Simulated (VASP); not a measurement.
# ZnO (P6_3mc) in VASP: a series of runs

Runs on ZnO. Level: LDA. Tasks: single point.

All numbers are computed with VASP 6.6.1; they aren't measurements. Logs are shortened: lines on timing, memory, paths and dates and some standing lists are left out, and cuts for length are marked.

### Step 1. The cell of the first run

The structure is hexagonal, space group P6_3mc (No. 186). Conventional cell: a = 3.277 Å, b = 3.277 Å, c = 4.875 Å, α = 90.00°, β = 90.00°, γ = 120.00°. Within 2.4 Å of Zn (site symmetry 3m) lie 4 O at 1.84 to 1.98 Å. Within 2.4 Å of O (site symmetry 3m) lie 4 Zn at 1.84 to 1.98 Å.

### Step 2. Single point, LDA (11.33 Å³/atom, c/a of the conventional cell at fixed volume 1.4875)

The input, INCAR:

```
PREC = Accurate
ENCUT = 1340
EDIFF = 1E-6
ISMEAR = 0
SIGMA = 0.05
LREAL = False
LASPH = True
NELM = 120
ALGO = Normal
ISIF = 2
LWAVE = False
LCHARG = False
GGA = CA
NBANDS = 26
GGA_COMPAT = False
```

The input, KPOINTS:

```
regular mesh
0
Gamma
  12 12 6
```

The input, POSCAR:

```
ZnO
1.0
    3.2770068899      0.0000000000      0.0000000000
   -1.6385034449      2.8379712150      0.0000000000
    0.0000000000      0.0000000000      4.8745477487
Zn O
2 2
Direct
    0.3333333333      0.6666666667      0.0018514197
    0.6666666667      0.3333333333      0.5018514197
    0.3333333333      0.6666666667      0.3802485803
    0.6666666667      0.3333333333      0.8802485803
```

Potentials or basis: VASP PAW LDA potentials, release 64 (Zn, O_h).

Started as:

```bash
$ cat potpaw_LDA.64/Zn/POTCAR potpaw_LDA.64/O_h/POTCAR > POTCAR
$ mpirun -np 1 vasp_std > vasp.out
```

OUTCAR:

```text
PREC = Accurate
   ENCUT = 1340
   EDIFF = 1E-6
   ISMEAR = 0
   LREAL = False
   LASPH = True
   NELM = 120
   ISIF = 2
   GGA = CA

 ion  position               nearest neighbor table
   1  0.333  0.667  0.002-   3 1.84   4 1.98   4 1.98   4 1.98
   2  0.667  0.333  0.502-   4 1.84   3 1.98   3 1.98   3 1.98
   3  0.333  0.667  0.380-   1 1.84   2 1.98   2 1.98   2 1.98
   4  0.667  0.333  0.880-   2 1.84   1 1.98   1 1.98   1 1.98

  LATTYP: Found a hexagonal cell.
 ALAT       =     3.2770068899
 C/A-ratio  =     1.4875000000

  Lattice vectors:

 A1 = (   3.2770068899,   0.0000000000,   0.0000000000)
 A2 = (  -1.6385034449,   2.8379712150,   0.0000000000)
 A3 = (   0.0000000000,   0.0000000000,   4.8745477487)

Analysis of symmetry for initial positions (statically):
=====================================================================
 Subroutine PRICEL returns:
 Original cell was already a primitive cell.

 Routine SETGRP: Setting up the symmetry group for a
 hexagonal supercell.

 Subroutine GETGRP returns: Found 12 space group operations
 (whereof  6 operations were pure point group operations)
 out of a pool of 24 trial point group operations.

The static configuration has the point symmetry C_3v.
 The point group associated with its full space group is C_6v.

Analysis of symmetry for dynamics (positions and initial velocities):
=====================================================================
 Subroutine PRICEL returns:
 Original cell was already a primitive cell.

 Routine SETGRP: Setting up the symmetry group for a
 hexagonal supercell.

 Subroutine GETGRP returns: Found 12 space group operations
 (whereof  6 operations were pure point group operations)
 out of a pool of 24 trial point group operations.

The dynamic configuration has the point symmetry C_3v.
 The point group associated with its full space group is C_6v.

 Subroutine INISYM returns: Found 12 space group operations
 (whereof  6 operations are pure point group operations),
 and found     1 'primitive' translations

----------------------------------------------------------------------------------------

                                     Primitive cell

  volume of cell :      45.3335

  direct lattice vectors                    reciprocal lattice vectors
     3.277006890  0.000000000  0.000000000     0.305156514  0.176182196  0.000000000
    -1.638503445  2.837971215  0.000000000     0.000000000  0.352364391  0.000000000
     0.000000000  0.000000000  4.874547749     0.000000000  0.000000000  0.205147237

  length of vectors
     3.277006890  3.277006890  4.874547749     0.352364391  0.352364391  0.205147237

  position of ions in fractional coordinates (direct lattice)
     0.333333333  0.666666667  0.001851420
     0.666666667  0.333333333  0.501851420
     0.333333333  0.666666667  0.380248580
     0.666666667  0.333333333  0.880248580

  ion indices of the primitive-cell ions
   primitive index   ion index
                 1           1
                 2           2
                 3           3
                 4           4

----------------------------------------------------------------------------------------

 KPOINTS: regular mesh

Automatic generation of k-mesh.
 Grid dimensions read from file:
 generate k-points for:   12   12    6

 Generating k-lattice:

  Cartesian coordinates                     Fractional coordinates (reciprocal lattice)
     0.025429710  0.014681850  0.000000000     0.083333333 -0.000000000  0.000000000
     0.000000000  0.029363699  0.000000000     0.000000000  0.083333333  0.000000000
     0.000000000  0.000000000  0.034191206     0.000000000  0.000000000  0.166666667

  Length of vectors
     0.029363699  0.029363699  0.034191206

  Shift w.r.t. Gamma in fractional coordinates (k-lattice)
     0.000000000  0.000000000  0.000000000

 Subroutine IBZKPT returns following result:
 ===========================================

 Found     76 irreducible k-points:

 Following reciprocal coordinates:
            Coordinates               Weight
  0.000000  0.000000  0.000000      1.000000
  0.083333  0.000000  0.000000      6.000000
  0.166667  0.000000  0.000000      6.000000
  0.250000  0.000000  0.000000      6.000000
  0.333333  0.000000  0.000000      6.000000
  0.416667  0.000000  0.000000      6.000000
[... 16 lines left out ...]
  0.250000  0.000000  0.166667     12.000000
  0.333333  0.000000  0.166667     12.000000
 [... further k-points ...]
   k-points           NKPTS =     76   k-points in BZ     NKDIM =     76   number of bands    NBANDS=     26
   number of dos      NEDOS =    301   number of ions     NIONS =      4
   total plane-waves  NPLWV =  96000
   dimension x,y,z NGX =    40 NGY =   40 NGZ =   60
   dimension x,y,z NGXF=    80 NGYF=   80 NGZF=  120
   ions per type =               2   2
   NGX,Y,Z   is equivalent  to a cutoff of  20.29, 20.29, 20.46 a.u.
   NGXF,Y,Z  is equivalent  to a cutoff of  40.58, 40.58, 40.93 a.u.
 SYSTEM =  unknown system
   PREC   = accura    normal or accurate (medium, high low for compatibility)
   ISTART =      0    job   : 0-new  1-cont  2-samecut
   ICHARG =      2    charge: 1-file 2-atom 10-const
   ISPIN  =      1    spin polarized calculation?
   LNONCOLLINEAR =      F non collinear calculations
   LSORBIT =      F    spin-orbit coupling
   LASPH  =      T    aspherical Exc in radial PAW
   ENCUT  = 1340.0 eV  98.49 Ry    9.92 a.u.   9.78  9.78 14.55*2*pi/ulx,y,z
   NELM   =    120;   NELMIN=  2; NELMDL= -5     # of ELM steps
   EDIFF  = 0.1E-05   stopping-criterion for ELM
   LREAL  =      F    real-space projection
   EDIFFG = 0.1E-04   stopping-criterion for IOM
   NSW    =      0    number of steps for IOM
   IBRION =     -1    ionic relax: 0-MD 1-quasi-New 2-CG
   NFREE  =      0    steps in history (QN), initial steepest desc. (CG)
   ISIF   =      2    stress and relaxation
   ISYM   =      2    0-nonsym 1-usesym 2-fastsym
   POTIM  = 0.5000    time-step for ionic-motion
   TEBEG  =    0.0;   TEEND  =   0.0 temperature during run
   PSTRESS=    0.0 pullay stress
   NELECT =      36.0000    total number of electrons
   NUPDOWN=      -1.0000    fix difference up-down
   EMIN   =  10.00;   EMAX   =-10.00  energy-range for DOS
   EFERMI =   0.00;   METHOD = LEGACY
   ISMEAR =     0;   SIGMA  =   0.05  broadening in eV -4-tet -1-fermi 0-gaus
   EFERMI_NEDOS =   21; number of points for ismear=-14 and -15
   IALGO  =     38    algorithm
   IMIX   =      4    mixing-type and parameters
     AMIX     =   0.40;   BMIX     =  1.00
     AMIX_MAG =   1.60;   BMIX_MAG =  1.00
  volume/ion in A,a.u.               =      11.33        76.48
  Fermi-wavevector in a.u.,A,eV,Ry     =   1.516011  2.864846 31.270138  2.298290
  Thomas-Fermi vector in A             =   2.625458
   LORBIT       =      0    0 simple, 1 ext, 2 COOP (PROOUT), +10 PAW based schemes
   GGA     = CA    functional components
   LHFCALC =     F    Hartree Fock is set to
   AEXX    =    0.0000 exact exchange contribution
   IVDW    =     0    specifies the selected vdW correction
   LEPSILON=     F    determine dielectric tensor
   LRPA    =     F    only Hartree local field effects (RPA)
 non-spin polarized calculation
 Gauss-broadening in eV      SIGMA  =   0.05
  energy-cutoff  :     1340.00
  volume of cell :       45.33
 maximum number of plane-waves:      5078
 NGX is ok and might be reduce to    40

 number of electron      36.0000003 magnetization

 Free energy of the ion-electron system (eV)
  ---------------------------------------------------
  ext. energy  EPLUGINS =         0.00000000
  ---------------------------------------------------
  free energy    TOTEN  =       -20.98949921 eV

  energy without entropy =      -20.98949921  energy(sigma->0) =      -20.98949921

 E-fermi :   1.9832     XC(G=0): -11.7208

 val. band max:        1.6788125585   @ k =   0.0000   0.0000   0.0000
 cond. band min:       2.5158911066   @ k =   0.0000   0.0000   0.0000
 fundamental gap:      0.8370785481
 Fermi energy:         1.9831562950

 k-point     1 :       0.0000    0.0000    0.0000
  band No.  band energies     occupation
      1     -16.5551      2.00000
      2     -15.5666      2.00000
      3      -4.3158      2.00000
      4      -4.3055      2.00000
      5      -4.3055      2.00000
      6      -4.2498      2.00000
[... 18 lines left out ...]
     25      15.4509      0.00000
     26      17.4560      0.00000

 k-point     2 :       0.0833    0.0000    0.0000
  band No.  band energies     occupation
      1     -16.5141      2.00000
      2     -15.5540      2.00000
      3      -4.3830      2.00000
      4      -4.2854      2.00000
      5      -4.2629      2.00000
      6      -4.2124      2.00000
[... 18 lines left out ...]
     25      15.5592      0.00000
     26      17.4743      0.00000

 k-point     3 :       0.1667    0.0000    0.0000
  band No.  band energies     occupation
      1     -16.3980      2.00000
      2     -15.5220      2.00000
      3      -4.4976      2.00000
      4      -4.2336      2.00000
      5      -4.2104      2.00000
      6      -4.1721      2.00000
[... 18 lines left out ...]
     25      15.7295      0.00000
     26      16.3010      0.00000

 k-point     4 :       0.2500    0.0000    0.0000
  band No.  band energies     occupation
      1     -16.2276      2.00000
      2     -15.4857      2.00000
      3      -4.6142      2.00000
      4      -4.2176      2.00000
      5      -4.1728      2.00000
      6      -4.1057      2.00000
[... 18 lines left out ...]
     25      15.0974      0.00000
     26      15.6640      0.00000

 k-point     5 :       0.3333    0.0000    0.0000
  band No.  band energies     occupation
      1     -16.0361      2.00000
      2     -15.4649      2.00000
      3      -4.6775      2.00000
      4      -4.2658      2.00000
      5      -4.1262      2.00000
      6      -4.0003      2.00000
[... 18 lines left out ...]
     25      14.8359      0.00000
     26      15.5080      0.00000

 k-point     6 :       0.4167    0.0000    0.0000
  band No.  band energies     occupation
      1     -15.8695      2.00000
      2     -15.4726      2.00000
      3      -4.6627      2.00000
      4      -4.3276      2.00000
      5      -4.1020      2.00000
      6      -3.8983      2.00000
[... 427 lines left out ...]
 k-point    21 :       0.0833    0.0000    0.1667
  band No.  band energies     occupation
      1     -16.4521      2.00000
      2     -15.6202      2.00000
      3      -4.4485      2.00000
      4      -4.4219      2.00000
      5      -4.2808      2.00000
      6      -4.2747      2.00000
[... 18 lines left out ...]
     25      15.2732      0.00000
     26      16.1076      0.00000

 k-point    22 :       0.1667    0.0000    0.1667
  band No.  band energies     occupation
      1     -16.3403      2.00000
      2     -15.5809      2.00000
      3      -4.5569      2.00000
      4      -4.3926      2.00000
      5      -4.2259      2.00000
      6      -4.2131      2.00000
[... 18 lines left out ...]
     25      15.4287      0.00000
     26      15.7647      0.00000

 k-point    23 :       0.2500    0.0000    0.1667
  band No.  band energies     occupation
      1     -16.1769      2.00000
      2     -15.5334      2.00000
      3      -4.6716      2.00000
      4      -4.3956      2.00000
      5      -4.1590      2.00000
      6      -4.1321      2.00000
[... 18 lines left out ...]
     25      15.0227      0.00000
     26      15.4525      0.00000

 k-point    24 :       0.3333    0.0000    0.1667
  band No.  band energies     occupation
      1     -15.9948      2.00000
      2     -15.4991      2.00000
      3      -4.7386      2.00000
      4      -4.4338      2.00000
      5      -4.1045      2.00000
      6      -4.0337      2.00000
[... 18 lines left out ...]
     25      14.8154      0.00000
     26      15.4029      0.00000

 [... further k-points ...]

------------------------ aborting loop because EDIFF is reached ----------------------------------------

  FORCE on cell =-STRESS in cart. coord.  units (eV):
  Direction    XX          YY          ZZ          XY          YZ          ZX
  --------------------------------------------------------------------------------------
  -------------------------------------------------------------------------------------
  Total       -1.4816353     -1.4816353      5.3974872     -0.0000000      0.0000000      0.0000000
  in kB      -52.3639307    -52.3639307    190.7579002     -0.0000000      0.0000000      0.0000000
  external PRESSURE =      28.6766796 kB  Pullay stress =       0.0000000 kB

 VOLUME and BASIS-vectors are now :
 -----------------------------------------------------------------------------
  energy-cutoff  :     1340.00
  volume of cell :       45.33
      direct lattice vectors                 reciprocal lattice vectors
     3.277006890  0.000000000  0.000000000     0.305156514  0.176182196  0.000000000
    -1.638503445  2.837971215  0.000000000     0.000000000  0.352364391  0.000000000
     0.000000000  0.000000000  4.874547749     0.000000000  0.000000000  0.205147237

 POSITION                                       TOTAL-FORCE (eV/Angst)
 -----------------------------------------------------------------------------------
     -0.00000      1.89198      0.00902        -0.000000     -0.000000     -1.165775
      1.63850      0.94599      2.44630         0.000000      0.000000     -1.165775
     -0.00000      1.89198      1.85354         0.000000      0.000000      1.165775
      1.63850      0.94599      4.29081        -0.000000     -0.000000      1.165775
 -----------------------------------------------------------------------------------
    total drift:                               -0.000000      0.000000     -0.000762

  FREE ENERGIE OF THE ION-ELECTRON SYSTEM (eV)
  ---------------------------------------------------
  free  energy   TOTEN  =       -20.9894992123 eV

  energy  without entropy=      -20.9894992123  energy(sigma->0) =      -20.98949921
```

It took 4 min on 1 thread of Intel Xeon Platinum 8259CL at 2.50GHz (Skylake/Cascade Lake), shared host; peak memory 0.46 GiB.

What came out:

```
Free energy            : -20.9895 eV
Pressure               : 2.9 GPa
Largest force          : 1.166 eV/Å
Band gap on the k mesh : 0.84 eV
```

Forces on the atoms (eV/Å):
```
Zn   0.000  0.000 -1.166
Zn   0.000  0.000 -1.166
O    0.000  0.000  1.166
O    0.000  0.000  1.166
```

Stress tensor (GPa, compression positive):
```
-5.24  0.00  0.00
 0.00 -5.24  0.00
 0.00  0.00 19.08
```

Levels at points of the mesh, in eV from the valence-band top:
```csv
k point,band 15,band 16,band 17,band 18,band 19,band 20,band 21,band 22
"(0.00, 0.00, 0.00)",-1.16,-0.07,-0.07,0.00,0.84,5.01,9.02,12.23
"(0.50, 0.00, 0.00)",-3.00,-2.76,-1.32,-0.83,5.77,6.59,8.02,8.21
"(0.00, 0.00, 0.50)",-0.60,-0.60,-0.60,-0.60,3.58,3.58,10.78,10.78
"(0.50, 0.00, 0.50)",-1.70,-1.70,-1.20,-1.20,5.74,5.74,8.41,8.41
```

Caveat: the cell differs from its parent crystal (c/a of the conventional cell at fixed volume 1.4875); the stress differs along the axes, from -5 to 19 GPa; forces of over 1 eV/Å act on the atoms, so gaps and moduli don't describe the material at rest.

### Step 3. Single point, LDA (11.33 Å³/atom, c/a of the conventional cell at fixed volume 1.5522)

The input, INCAR:

```
SYSTEM = ZnO
ALGO = Normal ; EDIFF = 1E-6
ENCUT = 1340 ; GGA_COMPAT = .False.
ISIF = 2 ; ISMEAR = 0
LASPH = .True. ; LCHARG = .False.
LREAL = .False. ; LWAVE = .False.
NBANDS = 26 ; NELM = 120
PREC = Accurate ; SIGMA = 0.05
```

The input, KPOINTS:

```
k-points
0
Gamma
  12 12 6
  0 0 0
```

The input, POSCAR:

```
ZnO
1.0
    3.2308276147      0.0000000000      0.0000000000
   -1.6154138073      2.7979787896      0.0000000000
    0.0000000000      0.0000000000      5.0148906235
Zn O
2 2
Direct
    0.3333333333      0.6666666667      0.0018514197
    0.6666666667      0.3333333333      0.5018514197
    0.3333333333      0.6666666667      0.3802485803
    0.6666666667      0.3333333333      0.8802485803
```

Potentials or basis: VASP PAW LDA potentials, release 64 (Zn, O_h).

Started as:

```bash
$ cat potpaw_LDA.64/Zn/POTCAR potpaw_LDA.64/O_h/POTCAR > POTCAR
$ mpirun -np 1 vasp_std > vasp.out
```

Wall time 3.5 min (1 thread of Intel Xeon Platinum 8488C (Sapphire Rapids), shared host); peak memory 0.45 GiB.

The run converged. Its results:

```
Free energy            : -21.1319 eV
Pressure               : 1.5 GPa
Largest force          : 0.491 eV/Å
Band gap on the k mesh : 0.87 eV
```

Forces on the atoms (eV/Å):
```
Zn   0.000  0.000 -0.491
Zn   0.000  0.000 -0.491
O    0.000  0.000  0.491
O    0.000  0.000  0.491
```

Stress tensor (GPa, compression positive):
```
-2.30  0.00  0.00
 0.00 -2.30  0.00
 0.00  0.00  9.04
```

Levels at points of the mesh, in eV from the valence-band top:
```
           k point  band 16  band 17  band 18  band 19  band 20  band 21
(0.00, 0.00, 0.00)    -0.01     0.00     0.00     0.87     5.19     8.63
(0.50, 0.00, 0.00)    -2.57    -1.33    -0.84     5.88     6.73     7.76
(0.00, 0.00, 0.50)    -0.48    -0.48    -0.48     3.57     3.57    10.43
(0.50, 0.00, 0.50)    -1.63    -1.32    -1.32     5.73     5.73     8.54
```

Caveat: the cell differs from its parent crystal (c/a of the conventional cell at fixed volume 1.5522); the stress differs along the axes, from -2 to 9 GPa.
